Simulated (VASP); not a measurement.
# GaN (R3m) in VASP: a series of runs, part 2 of 2

VASP 6.6.1.

### 3 Single point, PBE

INCAR reads:

```
SYSTEM = GaN
PREC = Accurate
ENCUT = 520
EDIFF = 1E-6
ISMEAR = 0
SIGMA = 0.05
LREAL = .FALSE.
LASPH = .TRUE.
NELM = 100
ALGO = Normal
ISIF = 2
LWAVE = .FALSE.
LCHARG = .FALSE.
GGA = PE
NBANDS = 16
```

KPOINTS reads:

```
regular mesh
0
G
  12 12 12
  0 0 0
```

POSCAR reads:

```
GaN
1.0
   -0.9551203142      1.9102406284      1.9102406284
    1.9102406284     -0.9551203142      1.9102406284
    1.9102406284      1.9102406284     -0.9551203142
Ga N
1 1
Direct
    0.0000000000      0.0000000000      0.0000000000
    0.7500000000      0.7500000000      0.7500000000
```

Potentials or basis: VASP PAW PBE potentials, release 64 (Ga_d, N).

Run with:

```bash
$ cat potpaw_PBE.64/Ga_d/POTCAR potpaw_PBE.64/N/POTCAR > POTCAR
$ mpirun -np 1 vasp_std > vasp.out
```

OUTCAR:

```text
SYSTEM = GaN
   PREC = Accurate
   ENCUT = 520
   EDIFF = 1E-6
   ISMEAR = 0
   LREAL = .FALSE.
   LASPH = .TRUE.
   NELM = 100
   ISIF = 2
   GGA = PE

 ion  position               nearest neighbor table
   1  0.000  0.000  0.000-   2 1.24
   2  0.750  0.750  0.750-   1 1.24

  LATTYP: Found a simple cubic cell.
 ALAT       =     2.8653609426

  Lattice vectors:

 A1 = (  -0.9551203142,   1.9102406284,   1.9102406284)
 A2 = (   1.9102406284,  -0.9551203142,   1.9102406284)
 A3 = (   1.9102406284,   1.9102406284,  -0.9551203142)

Analysis of symmetry for initial positions (statically):
=====================================================================
 Subroutine PRICEL returns:
 Original cell was already a primitive cell.

 Routine SETGRP: Setting up the symmetry group for a
 simple cubic supercell.

 Subroutine GETGRP returns: Found  6 space group operations
 (whereof  6 operations were pure point group operations)
 out of a pool of 48 trial point group operations.

The static configuration has the point symmetry C_3v.

Analysis of symmetry for dynamics (positions and initial velocities):
=====================================================================
 Subroutine PRICEL returns:
 Original cell was already a primitive cell.

 Routine SETGRP: Setting up the symmetry group for a
 simple cubic supercell.

 Subroutine GETGRP returns: Found  6 space group operations
 (whereof  6 operations were pure point group operations)
 out of a pool of 48 trial point group operations.

The dynamic configuration has the point symmetry C_3v.

 Subroutine INISYM returns: Found  6 space group operations
 (whereof  6 operations are pure point group operations),
 and found     1 'primitive' translations

----------------------------------------------------------------------------------------

[... 104 lines left out ...]
   NUPDOWN=      -1.0000    fix difference up-down
   EMIN   =  10.00;   EMAX   =-10.00  energy-range for DOS
   EFERMI =   0.00;   METHOD = LEGACY
   ISMEAR =     0;   SIGMA  =   0.05  broadening in eV -4-tet -1-fermi 0-gaus
   EFERMI_NEDOS =   21; number of points for ismear=-14 and -15
   IALGO  =     38    algorithm
   IMIX   =      4    mixing-type and parameters
     AMIX     =   0.40;   BMIX     =  1.00
     AMIX_MAG =   1.60;   BMIX_MAG =  1.00
  volume/ion in A,a.u.               =      11.76        79.38
  Fermi-wavevector in a.u.,A,eV,Ry     =   1.497337  2.829557 30.504523  2.242019
  Thomas-Fermi vector in A             =   2.609238
   LORBIT       =      0    0 simple, 1 ext, 2 COOP (PROOUT), +10 PAW based schemes
   GGA     = PE    functional components
   LHFCALC =     F    Hartree Fock is set to
   AEXX    =    0.0000 exact exchange contribution
   IVDW    =     0    specifies the selected vdW correction
   LEPSILON=     F    determine dielectric tensor
   LRPA    =     F    only Hartree local field effects (RPA)
 non-spin polarized calculation
 Gauss-broadening in eV      SIGMA  =   0.05
  energy-cutoff  :      520.00
  volume of cell :       23.53
 maximum number of plane-waves:       655
 NGX is ok and might be reduce to    24
   NGX = 11   NGY = 11   NGZ = 11

 number of electron      18.0000011 magnetization

 Free energy of the ion-electron system (eV)
  ---------------------------------------------------
  ext. energy  EPLUGINS =         0.00000000
  ---------------------------------------------------
  free energy    TOTEN  =         1.69754437 eV

  energy without entropy =        1.69806539  energy(sigma->0) =        1.69780488

 E-fermi :   5.5367     XC(G=0): -11.3905

 val. band max:        5.5105083063   @ k =   0.0833   0.0000   0.0000
 cond. band min:       6.0102991228   @ k =   0.0833   0.0833   0.0000
 fundamental gap:      0.4997908165
 Fermi energy:         5.5366738395

 k-point     1 :       0.0000    0.0000    0.0000
  band No.  band energies     occupation
      1     -14.5680      2.00000
      2     -10.7841      2.00000
      3     -10.7841      2.00000
      4      -9.4343      2.00000
      5      -9.4343      2.00000
      6      -8.7176      2.00000
[... 433 lines left out ...]
      3     -10.5880      2.00000
      4      -9.5059      2.00000
      5      -9.4361      2.00000
      6      -7.4366      2.00000
[... 8 lines left out ...]
     15      23.3448      0.00000
     16      25.8151      0.00000

 [... further k-points ...]
[... 5 lines left out ...]
  --------------------------------------------------------------------------------------
  -------------------------------------------------------------------------------------
  Total       26.9199950     26.9199950     26.9199950     26.8120109     26.8120109     26.8120109
  in kB     1833.3591342   1833.3591342   1833.3591342   1826.0049871   1826.0049871   1826.0049871
  external PRESSURE =    1833.3591342 kB  Pullay stress =       0.0000000 kB

 VOLUME and BASIS-vectors are now :
 -----------------------------------------------------------------------------
  energy-cutoff  :      520.00
  volume of cell :       23.53
      direct lattice vectors                 reciprocal lattice vectors
    -0.955120314  1.910240628  1.910240628    -0.116332057  0.232664115  0.232664115
     1.910240628 -0.955120314  1.910240628     0.232664115 -0.116332057  0.232664115
     1.910240628  1.910240628 -0.955120314     0.232664115  0.232664115 -0.116332057

 POSITION                                       TOTAL-FORCE (eV/Angst)
 -----------------------------------------------------------------------------------
      0.00000      0.00000      0.00000        35.588306     35.588306     35.588306
      2.14902      2.14902      2.14902       -35.588306    -35.588306    -35.588306
 -----------------------------------------------------------------------------------
    total drift:                               -0.001109     -0.001109     -0.001108

  FREE ENERGIE OF THE ION-ELECTRON SYSTEM (eV)
  ---------------------------------------------------
  free  energy   TOTEN  =         1.6975443747 eV

  energy  without entropy=        1.6980653855  energy(sigma->0) =        1.69780488
```

OSZICAR:

```text
N       E                     dE             d eps       ncg     rms          rms(c)
DAV:   1     0.966920284589E+02    0.96692E+02   -0.95150E+03  6768   0.204E+03
DAV:   2     0.282907005212E+01   -0.93863E+02   -0.86443E+02  6968   0.339E+02
DAV:   3    -0.352029151608E+01   -0.63494E+01   -0.63233E+01  6928   0.754E+01
DAV:   4    -0.360480115451E+01   -0.84510E-01   -0.84503E-01  7144   0.930E+00
DAV:   5    -0.360615015727E+01   -0.13490E-02   -0.13490E-02  7128   0.104E+00    0.131E+01
DAV:   6     0.161928945189E+01    0.52254E+01   -0.10331E+01  9304   0.827E+01    0.388E+00
DAV:   7     0.162499104338E+01    0.57016E-02   -0.14541E+00  6064   0.125E+01    0.260E+00
DAV:   8     0.169200974897E+01    0.67019E-01   -0.14433E-01  7752   0.313E+00    0.500E-01
DAV:   9     0.169773238103E+01    0.57226E-02   -0.15100E-02  8624   0.206E+00    0.233E-01
DAV:  10     0.169737109515E+01   -0.36129E-03   -0.25973E-03  7600   0.859E-01    0.852E-02
DAV:  11     0.169755519476E+01    0.18410E-03   -0.68705E-04  9352   0.506E-01    0.134E-02
DAV:  12     0.169754294077E+01   -0.12254E-04   -0.90839E-05  6504   0.109E-01    0.188E-02
DAV:  13     0.169754439639E+01    0.14556E-05   -0.93901E-06  8952   0.595E-02    0.327E-03
DAV:  14     0.169754437475E+01   -0.21643E-07   -0.10521E-06  3632   0.173E-02
   1 F= 0.16975444E+01 E0= 0.16978049E+01  d E =-.521011E-03
```

It took 53 s on 1 thread of Intel Xeon Platinum 8259CL at 2.50GHz (Skylake/Cascade Lake), shared host; peak memory 0.19 GiB.

What came out:

```
Free energy            : 1.6975 eV
Pressure               : 183.3 GPa
Largest force          : 61.641 eV/Å
Band gap on the k mesh : zero (band 9 reaches 5.49 eV, above the bottom of band 10 at 5.20 eV)
```

Forces in eV/Å, atoms in the order of the input:
```
Ga   35.588  35.588  35.588
N   -35.588 -35.588 -35.588
```

Caveat: forces of over 1 eV/Å act on the atoms, so gaps and moduli don't describe the material at rest.

### 4 Single point, PBE

INCAR reads:

```
SYSTEM = GaN
PREC = Accurate
ENCUT = 520
EDIFF = 1E-6
ISMEAR = 0
SIGMA = 0.05
LREAL = .False.
LASPH = .True.
NELM = 80
ALGO = Normal
ISIF = 2
LWAVE = .False.
LCHARG = .True.
GGA = PE
LELF = .True.
LVHAR = .True.
NBANDS = 16
```

KPOINTS reads:

```
regular mesh
0
Gamma
  12 12 12
  0 0 0
```

POSCAR reads:

```
GaN
1.0
    1.2033761891      3.0084404726      3.0084404726
    3.0084404726      1.2033761891      3.0084404726
    3.0084404726      3.0084404726      1.2033761891
Ga N
1 1
Direct
    0.0000000000      0.0000000000      0.0000000000
    0.7500000000      0.7500000000      0.7500000000
```

Potentials or basis: VASP PAW PBE potentials, release 64 (Ga_d, N).

Run with:

```bash
$ cat potpaw_PBE.64/Ga_d/POTCAR potpaw_PBE.64/N/POTCAR > POTCAR
$ mpirun -np 1 vasp_std > vasp.out
```

OUTCAR:

```text
SYSTEM = GaN
   PREC = Accurate
   ENCUT = 520
   EDIFF = 1E-6
   ISMEAR = 0
   LREAL = .False.
   LASPH = .True.
   NELM = 80
   ISIF = 2
   GGA = PE

 ion  position               nearest neighbor table
   1  0.000  0.000  0.000-   2 1.81   2 1.81   2 1.81
   2  0.750  0.750  0.750-   1 1.81   1 1.81   1 1.81

  LATTYP: Found a trigonal (rhomboedric) cell.
 ALAT       =     4.4214864477
 COS(alpha) =     0.8333333333

  Lattice vectors:

 A1 = (   1.2033761891,   3.0084404726,   3.0084404726)
 A2 = (   3.0084404726,   1.2033761891,   3.0084404726)
 A3 = (   3.0084404726,   3.0084404726,   1.2033761891)

Analysis of symmetry for initial positions (statically):
=====================================================================
 Subroutine PRICEL returns:
 Original cell was already a primitive cell.

 Routine SETGRP: Setting up the symmetry group for a
 trigonal (rhombohedral) supercell.

 Subroutine GETGRP returns: Found  6 space group operations
 (whereof  6 operations were pure point group operations)
 out of a pool of 12 trial point group operations.

The static configuration has the point symmetry C_3v.

Analysis of symmetry for dynamics (positions and initial velocities):
=====================================================================
 Subroutine PRICEL returns:
 Original cell was already a primitive cell.

 Routine SETGRP: Setting up the symmetry group for a
 trigonal (rhombohedral) supercell.

 Subroutine GETGRP returns: Found  6 space group operations
 (whereof  6 operations were pure point group operations)
 out of a pool of 12 trial point group operations.

The dynamic configuration has the point symmetry C_3v.

 Subroutine INISYM returns: Found  6 space group operations
 (whereof  6 operations are pure point group operations),
 and found     1 'primitive' translations

----------------------------------------------------------------------------------------

                                     Primitive cell
[... 105 lines left out ...]
   EFERMI =   0.00;   METHOD = LEGACY
   ISMEAR =     0;   SIGMA  =   0.05  broadening in eV -4-tet -1-fermi 0-gaus
   EFERMI_NEDOS =   21; number of points for ismear=-14 and -15
   IALGO  =     38    algorithm
   IMIX   =      4    mixing-type and parameters
     AMIX     =   0.40;   BMIX     =  1.00
     AMIX_MAG =   1.60;   BMIX_MAG =  1.00
  volume/ion in A,a.u.               =      11.76        79.38
  Fermi-wavevector in a.u.,A,eV,Ry     =   1.497337  2.829557 30.504523  2.242019
  Thomas-Fermi vector in A             =   2.609238
   LORBIT       =      0    0 simple, 1 ext, 2 COOP (PROOUT), +10 PAW based schemes
   GGA     = PE    functional components
   LHFCALC =     F    Hartree Fock is set to
   AEXX    =    0.0000 exact exchange contribution
   IVDW    =     0    specifies the selected vdW correction
   LEPSILON=     F    determine dielectric tensor
   LRPA    =     F    only Hartree local field effects (RPA)
 non-spin polarized calculation
 Gauss-broadening in eV      SIGMA  =   0.05
  energy-cutoff  :      520.00
  volume of cell :       23.53
 maximum number of plane-waves:       663
 NGX is ok and might be reduce to    36
   NGX = 17   NGY = 17   NGZ = 17

 number of electron      17.9999997 magnetization

 Free energy of the ion-electron system (eV)
  ---------------------------------------------------
  ext. energy  EPLUGINS =         0.00000000
  ---------------------------------------------------
  free energy    TOTEN  =        -7.34359234 eV

  energy without entropy =       -7.34081656  energy(sigma->0) =       -7.34220445

 E-fermi :   5.7037     XC(G=0): -11.3682

 val. band max:        5.7034681538   @ k =   0.2500   0.1667   0.0000
 cond. band min:       5.7054931048   @ k =  -0.0833   0.1667   0.0833
 fundamental gap:      0.0020249510
 Fermi energy:         5.7036835754

 k-point     1 :       0.0000    0.0000    0.0000
  band No.  band energies     occupation
      1     -12.8649      2.00000
      2      -9.5875      2.00000
      3      -9.5875      2.00000
      4      -9.5072      2.00000
      5      -9.0521      2.00000
      6      -9.0521      2.00000
[... 433 lines left out ...]
      3      -9.3973      2.00000
      4      -9.0186      2.00000
      5      -8.9969      2.00000
      6      -6.2712      2.00000
[... 8 lines left out ...]
     15      22.3629      0.00000
     16      26.1161      0.00000

 [... further k-points ...]
[... 5 lines left out ...]
  --------------------------------------------------------------------------------------
  -------------------------------------------------------------------------------------
  Total        8.9852245      8.9852245      8.9852245     -4.2786856     -4.2786856     -4.2786856
  in kB      611.9296599    611.9296599    611.9296599   -291.3955722   -291.3955722   -291.3955722
  external PRESSURE =     611.9296599 kB  Pullay stress =       0.0000000 kB

 VOLUME and BASIS-vectors are now :
 -----------------------------------------------------------------------------
  energy-cutoff  :      520.00
  volume of cell :       23.53
      direct lattice vectors                 reciprocal lattice vectors
     1.203376189  3.008440473  3.008440473    -0.323164853  0.230832038  0.230832038
     3.008440473  1.203376189  3.008440473     0.230832038 -0.323164853  0.230832038
     3.008440473  3.008440473  1.203376189     0.230832038  0.230832038 -0.323164853

 POSITION                                       TOTAL-FORCE (eV/Angst)
 -----------------------------------------------------------------------------------
      0.00000      0.00000      0.00000        -1.280934     -1.280934     -1.280934
      5.41519      5.41519      5.41519         1.280934      1.280934      1.280934
 -----------------------------------------------------------------------------------
    total drift:                               -0.000720     -0.000720     -0.000720

  FREE ENERGIE OF THE ION-ELECTRON SYSTEM (eV)
  ---------------------------------------------------
  free  energy   TOTEN  =        -7.3435923430 eV

  energy  without entropy=       -7.3408165632  energy(sigma->0) =       -7.34220445
```

stdout:

```text
POSCAR found type information on POSCAR GaN
 POSCAR found :  2 types and       2 ions
 scaLAPACK will be used
 LDA part: xc-table for (Slater+PW92), standard interpolation
 POSCAR, INCAR and KPOINTS ok, starting setup
 FFT: planning ... GRIDC
 FFT: planning ... GRID_SOFT
 FFT: planning ... GRID
 WAVECAR not read
 entering main loop
```

Run time: 2.7 min. Hardware: 1 thread of Intel Xeon Platinum 8259CL at 2.50GHz (Skylake/Cascade Lake), shared host; peak memory 0.25 GiB.

What came out:

* Free energy: -7.3436 eV
* Pressure: 61.2 GPa
* Largest force: 2.219 eV/Å
* Band gap on the k mesh: zero (band 9 reaches 6.74 eV, above the bottom of band 10 at 4.92 eV)

Forces on the atoms (eV/Å):
```
Ga  -1.281 -1.281 -1.281
N    1.281  1.281  1.281
```

Caveat: forces of over 1 eV/Å act on the atoms, so gaps and moduli don't describe the material at rest.

### 5 Overview

```tsv
cell	gap on the mesh (eV)	pressure (GPa)	largest force (eV/Å)
a = 3.143 Å, angles 63.2°, 2 atoms	1.31	1.5	0.84
a = 2.865 Å, 2 atoms	none	183.3	61.64
a = 4.421 Å, angles 33.6°, 2 atoms	none	61.2	2.22
```

Alike in all rows: task single point; level PBE; potentials or basis VASP PAW PBE potentials, release 64 (Ga_d, N); no spin polarisation; k mesh 12 × 12 × 12; cutoff (eV) 520; smearing gaussian 0.05 eV.

Caveats: forces of over 1 eV/Å act on the atoms, so gaps and moduli don't describe the material at rest (some runs).

Absolute energies hang on the potentials; compare differences alone.
